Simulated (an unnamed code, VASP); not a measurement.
BiTe5: VASP beside the unnamed code

```xyz
6
Lattice="0.0000 4.5014 4.5014 4.5014 0.0000 4.5014 4.5014 4.5014 0.0000" Properties=species:S:1:pos:R:3 pbc="T T T"
Bi    0.0000    0.0000    0.0000
Te    2.2507    2.2507    2.2507
Te    5.6232    3.3796    3.3796
Te    5.6232    5.6232    5.6232
Te    3.3796    5.6232    3.3796
Te    3.3796    3.3796    5.6232
```

Change from the starting cell: species swapped into the ZrCu5 type (F-43m, No. 216).

Alike in both runs: functional PBE; k mesh 8 × 8 × 8; occupations gaussian, width 0.1 eV; no spin polarisation.

The unnamed code relaxed the structure, and its values are those at the end. VASP's run is a single point on that final structure, the one shown.

|  | VASP | unnamed code |
| --- | --- | --- |
| version | VASP 6.6.1 | unnamed code |
| potentials or method | VASP PAW PBE potentials, release 64 (Bi_d, Te) | scalar-relativistic, plane waves, PAW |
| plane-wave cutoff (eV) | 520 | 420 |
| valence electrons in the cell | 45 | 95 |

```csv
,VASP,unnamed code,unnamed code less VASP
gap on the k mesh at the Fermi level (eV),none,none,-
pressure (GPa),-0.1,0.0,+0.07
```

A gap of «none» marks a metal or a gap that the smearing closes. With one functional, cell and mesh, what is left measures potentials, basis and numerics. VASP's potentials hold 45 valence electrons a cell and the unnamed code's 95, so a difference there can come from the potentials and not from the codes.

Spin-orbit coupling is off throughout.

Cost of the runs:

|  | VASP | unnamed code |
| --- | --- | --- |
| wall time | not given | 32 s |
| run on | 1 core | 1 thread |
| processor | virtual AMD Turin | Intel Xeon 6975P-C (Granite Rapids) |
| launch command | `mpirun -np 1 vasp_std > vasp.out` | `dft run input.yaml --threads 1 --pin off --max-ram 2560MiB --backend cpu --events-out ev --progress --plain --runs-dir out` |

Each time is that of a single run on a host shared with other jobs, which can slow it. The unnamed code's time covers its whole relaxation, of 2 steps. The unnamed code was a development build.
